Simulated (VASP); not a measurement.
# LuMnCdF (P4/nmm) in VASP: single point with PBE

Aim: the single point of LuMnCdF with PBE.

All numbers are computed with VASP 6.6.1; they aren't measurements. Logs are shortened: lines on timing, memory, paths and dates and some standing lists are left out, and cuts for length are marked.

## 1. The cell of the first run

The structure is tetragonal, space group P4/nmm (No. 129). Conventional cell: a = 4.107 Å, b = 4.107 Å, c = 9.340 Å, α = 90.00°, β = 90.00°, γ = 90.00°. Within 3.4 Å of Lu (site symmetry 4mm) lie 4 F at 2.58 Å and 4 Cd at 3.40 Å. Mn (site symmetry -4m2) has 4 Cd at 2.46 Å and 4 Mn at 2.90 Å within 3.2 Å. Within 3.2 Å of Cd (site symmetry 4mm) lie 4 Mn at 2.46 Å. Within 3.4 Å of F (site symmetry -4m2) lie 4 Lu at 2.58 Å and 4 F at 2.90 Å.

## 2. Single point, PBE

File INCAR:

```
SYSTEM = LuMnCdF
  PREC = Accurate
  ENCUT = 700
  EDIFF = 1E-6
  ISMEAR = -1
  SIGMA = 0.1
  LREAL = .False.
  LASPH = .True.
  NELM = 120
  ALGO = Normal
  ISIF = 2
  LWAVE = .False.
  LCHARG = .False.
  GGA = PE
  NBANDS = 77
  GGA_COMPAT = .False.
```

File KPOINTS:

```
Automatic mesh
0
Gamma
  5 5 2
  0 0 0
```

File POSCAR:

```
LuMnCdF
1.0
    4.1071900000      0.0000000000      0.0000000000
    0.0000000000      4.1071900000      0.0000000000
    0.0000000000      0.0000000000      9.3400840000
Lu Mn Cd F
2 2 2 2
Direct
    0.2500000000      0.2500000000      0.3334300000
    0.7500000000      0.7500000000      0.6665700000
    0.2500000000      0.7500000000      0.0000000000
    0.7500000000      0.2500000000      0.0000000000
    0.7500000000      0.7500000000      0.1444000000
    0.2500000000      0.2500000000      0.8556000000
    0.2500000000      0.7500000000      0.5000000000
    0.7500000000      0.2500000000      0.5000000000
```

Potentials or basis: VASP PAW PBE potentials, release 64 (Lu, Mn_sv, Cd_sv_GW, F).

On the command line:

```console
> cat potpaw_PBE.64/Lu/POTCAR potpaw_PBE.64/Mn_sv/POTCAR potpaw_PBE.64/Cd_sv_GW/POTCAR potpaw_PBE.64/F/POTCAR > POTCAR
> mpirun -np 1 vasp_std > vasp.out
```

OUTCAR:

```text
SYSTEM = LuMnCdF
   PREC = Accurate
   ENCUT = 700
   EDIFF = 1E-6
   ISMEAR = -1
   LREAL = .False.
   LASPH = .True.
   NELM = 120
   ISIF = 2
   GGA = PE

 ion  position               nearest neighbor table
   1  0.250  0.250  0.333-   7 2.58   8 2.58   7 2.58   8 2.58
   2  0.750  0.750  0.667-   7 2.58   8 2.58   8 2.58   7 2.58
   3  0.250  0.750  0.000-   5 2.46   6 2.46   6 2.46   5 2.46
   4  0.750  0.250  0.000-   5 2.46   6 2.46   5 2.46   6 2.46
   5  0.750  0.750  0.144-   3 2.46   4 2.46   4 2.46   3 2.46
   6  0.250  0.250  0.856-   3 2.46   4 2.46   3 2.46   4 2.46
   7  0.250  0.750  0.500-   1 2.58   2 2.58   1 2.58   2 2.58
   8  0.750  0.250  0.500-   1 2.58   2 2.58   2 2.58   1 2.58

  LATTYP: Found a simple tetragonal cell.
 ALAT       =     4.1071900000
 C/A-ratio  =     2.2740813062

  Lattice vectors:

 A1 = (   4.1071900000,   0.0000000000,   0.0000000000)
 A2 = (   0.0000000000,   4.1071900000,   0.0000000000)
 A3 = (   0.0000000000,   0.0000000000,   9.3400840000)

Analysis of symmetry for initial positions (statically):
=====================================================================
 Subroutine PRICEL returns:
 Original cell was already a primitive cell.

 Routine SETGRP: Setting up the symmetry group for a
 simple tetragonal supercell.

 Subroutine GETGRP returns: Found 16 space group operations
 (whereof  4 operations were pure point group operations)
 out of a pool of 16 trial point group operations.

The static configuration has the point symmetry C_2h.
 The point group associated with its full space group is D_4h.

Analysis of symmetry for dynamics (positions and initial velocities):
=====================================================================
 Subroutine PRICEL returns:
 Original cell was already a primitive cell.

 Routine SETGRP: Setting up the symmetry group for a
 simple tetragonal supercell.

 Subroutine GETGRP returns: Found 16 space group operations
 (whereof  4 operations were pure point group operations)
 out of a pool of 16 trial point group operations.

The dynamic configuration has the point symmetry C_2h.
 The point group associated with its full space group is D_4h.

 Subroutine INISYM returns: Found 16 space group operations
 (whereof  4 operations are pure point group operations),
 and found     1 'primitive' translations

----------------------------------------------------------------------------------------

                                     Primitive cell

  volume of cell :     157.5580

  direct lattice vectors                    reciprocal lattice vectors
     4.107190000  0.000000000  0.000000000     0.243475466  0.000000000  0.000000000
     0.000000000  4.107190000  0.000000000     0.000000000  0.243475466  0.000000000
     0.000000000  0.000000000  9.340084000     0.000000000  0.000000000  0.107065418

  length of vectors
     4.107190000  4.107190000  9.340084000     0.243475466  0.243475466  0.107065418

  position of ions in fractional coordinates (direct lattice)
     0.250000000  0.250000000  0.333430000
     0.750000000  0.750000000  0.666570000
     0.250000000  0.750000000  0.000000000
     0.750000000  0.250000000  0.000000000
     0.750000000  0.750000000  0.144400000
     0.250000000  0.250000000  0.855600000
     0.250000000  0.750000000  0.500000000
     0.750000000  0.250000000  0.500000000

  ion indices of the primitive-cell ions
   primitive index   ion index
                 1           1
                 2           2
                 3           3
                 4           4
                 5           5
                 6           6
                 7           7
                 8           8

----------------------------------------------------------------------------------------

 KPOINTS: Automatic mesh

Automatic generation of k-mesh.
 Grid dimensions read from file:
 generate k-points for:    5    5    2

 Generating k-lattice:

  Cartesian coordinates                     Fractional coordinates (reciprocal lattice)
     0.048695093  0.000000000  0.000000000     0.200000000  0.000000000  0.000000000
     0.000000000  0.048695093  0.000000000     0.000000000  0.200000000  0.000000000
     0.000000000  0.000000000  0.053532709     0.000000000  0.000000000  0.500000000

  Length of vectors
     0.048695093  0.048695093  0.053532709

  Shift w.r.t. Gamma in fractional coordinates (k-lattice)
     0.000000000  0.000000000  0.000000000

 Subroutine IBZKPT returns following result:
 ===========================================

 Found     12 irreducible k-points:

 Following reciprocal coordinates:
            Coordinates               Weight
  0.000000  0.000000  0.000000      1.000000
  0.200000  0.000000  0.000000      4.000000
  0.400000  0.000000  0.000000      4.000000
  0.200000  0.200000  0.000000      4.000000
  0.400000  0.200000  0.000000      8.000000
  0.400000  0.400000  0.000000      4.000000
  0.000000  0.000000  0.500000      1.000000
  0.200000  0.000000  0.500000      4.000000
  0.400000  0.000000  0.500000      4.000000
  0.200000  0.200000  0.500000      4.000000
  0.400000  0.200000  0.500000      8.000000
  0.400000  0.400000  0.500000      4.000000
   k-points           NKPTS =     12   k-points in BZ     NKDIM =     12   number of bands    NBANDS=     77
   number of dos      NEDOS =    301   number of ions     NIONS =      8
   total plane-waves  NPLWV = 108864
   dimension x,y,z NGX =    36 NGY =   36 NGZ =   84
   dimension x,y,z NGXF=    72 NGYF=   72 NGZF=  168
   ions per type =               2   2   2   2
   NGX,Y,Z   is equivalent  to a cutoff of  14.57, 14.57, 14.95 a.u.
   NGXF,Y,Z  is equivalent  to a cutoff of  29.14, 29.14, 29.90 a.u.
 SYSTEM =  LuMnCdF
   PREC   = accura    normal or accurate (medium, high low for compatibility)
   ISTART =      0    job   : 0-new  1-cont  2-samecut
   ICHARG =      2    charge: 1-file 2-atom 10-const
   ISPIN  =      1    spin polarized calculation?
   LNONCOLLINEAR =      F non collinear calculations
   LSORBIT =      F    spin-orbit coupling
   LASPH  =      T    aspherical Exc in radial PAW
   ENCUT  =  700.0 eV  51.45 Ry    7.17 a.u.   8.86  8.86 20.15*2*pi/ulx,y,z
   NELM   =    120;   NELMIN=  2; NELMDL= -5     # of ELM steps
   EDIFF  = 0.1E-05   stopping-criterion for ELM
   LREAL  =      F    real-space projection
   EDIFFG = 0.1E-04   stopping-criterion for IOM
   NSW    =      0    number of steps for IOM
   IBRION =     -1    ionic relax: 0-MD 1-quasi-New 2-CG
   NFREE  =      0    steps in history (QN), initial steepest desc. (CG)
   ISIF   =      2    stress and relaxation
   ISYM   =      2    0-nonsym 1-usesym 2-fastsym
   POTIM  = 0.5000    time-step for ionic-motion
   TEBEG  =    0.0;   TEEND  =   0.0 temperature during run
   PSTRESS=    0.0 pullay stress
   NELECT =     134.0000    total number of electrons
   NUPDOWN=      -1.0000    fix difference up-down
   EMIN   =  10.00;   EMAX   =-10.00  energy-range for DOS
   EFERMI =   0.00;   METHOD = LEGACY
   ISMEAR =    -1;   SIGMA  =   0.10  broadening in eV -4-tet -1-fermi 0-gaus
   EFERMI_NEDOS =   21; number of points for ismear=-14 and -15
   IALGO  =     38    algorithm
   IMIX   =      4    mixing-type and parameters
     AMIX     =   0.40;   BMIX     =  1.00
     AMIX_MAG =   1.60;   BMIX_MAG =  1.00
  volume/ion in A,a.u.               =      19.69       132.91
  Fermi-wavevector in a.u.,A,eV,Ry     =   1.551064  2.931085 32.732878  2.405799
  Thomas-Fermi vector in A             =   2.655637
   LORBIT       =      0    0 simple, 1 ext, 2 COOP (PROOUT), +10 PAW based schemes
   GGA     = PE    functional components
   LHFCALC =     F    Hartree Fock is set to
   AEXX    =    0.0000 exact exchange contribution
   IVDW    =     0    specifies the selected vdW correction
   LEPSILON=     F    determine dielectric tensor
   LRPA    =     F    only Hartree local field effects (RPA)
 non-spin polarized calculation
  energy-cutoff  :      700.00
  volume of cell :      157.56
 maximum number of plane-waves:      6658
 NGX is ok and might be reduce to    36

 number of electron     133.9999989 magnetization

 Free energy of the ion-electron system (eV)
  ---------------------------------------------------
  ext. energy  EPLUGINS =         0.00000000
  ---------------------------------------------------
  free energy    TOTEN  =       -37.03339181 eV

  energy without entropy =      -36.65997699  energy(sigma->0) =      -36.84668440

 E-fermi :   4.9848     XC(G=0): -10.6803

 val. band max:        4.9839741917   @ k =   0.0000   0.0000   0.5000
 cond. band min:       4.9855879610   @ k =   0.4000   0.0000   0.0000
 fundamental gap:      0.0016137693
 Fermi energy:         4.9848391792

 k-point     1 :       0.0000    0.0000    0.0000
  band No.  band energies     occupation
      1     -97.7262      2.00000
      2     -97.7261      2.00000
      3     -73.8440      2.00000
      4     -73.8298      2.00000
      5     -58.7659      2.00000
      6     -58.7655      2.00000
[... 69 lines left out ...]
     76       7.3188      0.00000
     77       7.7243      0.00000

 k-point     2 :       0.2000    0.0000    0.0000
  band No.  band energies     occupation
      1     -97.7262      2.00000
      2     -97.7262      2.00000
      3     -73.8427      2.00000
      4     -73.8312      2.00000
      5     -58.7660      2.00000
      6     -58.7656      2.00000
[... 69 lines left out ...]
     76       7.0189      0.00000
     77       7.7103      0.00000
[... 718 lines left out ...]
     76       7.3155      0.00000
     77       7.5764      0.00000

 k-point    12 :       0.4000    0.4000    0.5000
  band No.  band energies     occupation
      1     -97.7262      2.00000
      2     -97.7262      2.00000
      3     -73.8378      2.00000
      4     -73.8364      2.00000
      5     -58.7664      2.00000
      6     -58.7664      2.00000
[... 69 lines left out ...]
     76       7.6792      0.00000
     77       7.7606      0.00000

------------------------ aborting loop because EDIFF is reached ----------------------------------------

  FORCE on cell =-STRESS in cart. coord.  units (eV):
  Direction    XX          YY          ZZ          XY          YZ          ZX
  --------------------------------------------------------------------------------------
  -------------------------------------------------------------------------------------
  Total       -3.7841944     -3.7841944     -5.9465593     -0.0000000      0.0000000      0.0000000
  in kB      -38.4807605    -38.4807605    -60.4694427     -0.0000000      0.0000000      0.0000000
  external PRESSURE =     -45.8103212 kB  Pullay stress =       0.0000000 kB

 VOLUME and BASIS-vectors are now :
 -----------------------------------------------------------------------------
  energy-cutoff  :      700.00
  volume of cell :      157.56
      direct lattice vectors                 reciprocal lattice vectors
     4.107190000  0.000000000  0.000000000     0.243475466  0.000000000  0.000000000
     0.000000000  4.107190000  0.000000000     0.000000000  0.243475466  0.000000000
     0.000000000  0.000000000  9.340084000     0.000000000  0.000000000  0.107065418

 POSITION                                       TOTAL-FORCE (eV/Angst)
 -----------------------------------------------------------------------------------
      1.02680      1.02680      3.11426        -0.000000     -0.000000     -0.803609
      3.08039      3.08039      6.22582        -0.000000      0.000000      0.803609
      1.02680      3.08039      0.00000         0.000000     -0.000000      0.000000
      3.08039      1.02680      0.00000        -0.000000      0.000000      0.000000
      3.08039      3.08039      1.34871         0.000000      0.000000      3.307306
      1.02680      1.02680      7.99138        -0.000000     -0.000000     -3.307306
      1.02680      3.08039      4.67004         0.000000      0.000000      0.000000
      3.08039      1.02680      4.67004         0.000000      0.000000      0.000000
 -----------------------------------------------------------------------------------
    total drift:                                0.000000      0.000000      0.000000

  FREE ENERGIE OF THE ION-ELECTRON SYSTEM (eV)
  ---------------------------------------------------
  free  energy   TOTEN  =       -37.0333918138 eV

  energy  without entropy=      -36.6599769870  energy(sigma->0) =      -36.84668440
```

It took 7.2 min on 1 thread of Intel Xeon Platinum 8375C at 2.90GHz (Ice Lake), shared host; peak memory 0.47 GiB.

Results:

```
Free energy            : -37.0334 eV
Pressure               : -4.6 GPa
Largest force          : 3.307 eV/Å
Band gap on the k mesh : zero (bands 67 and 68 overlap by 0.38 eV)
```

Forces on the atoms (eV/Å):
```
Lu   0.000  0.000 -0.804
Lu   0.000  0.000  0.804
Mn   0.000  0.000  0.000
Mn   0.000  0.000  0.000
Cd   0.000  0.000  3.307
Cd   0.000  0.000 -3.307
F    0.000  0.000  0.000
F    0.000  0.000  0.000
```

Stress tensor (GPa, compression positive):
```
-3.85  0.00  0.00
 0.00 -3.85  0.00
 0.00  0.00 -6.05
```

Caveat: the cell stands under tension; spin-orbit coupling is left out, which moves the levels of the heavy elements; the run has no spin polarisation; forces of over 1 eV/Å act on the atoms, so gaps and moduli don't describe the material at rest. With open d or f shells a metallic result of PBE can be an artefact of self-interaction; +U or a hybrid may open a gap.
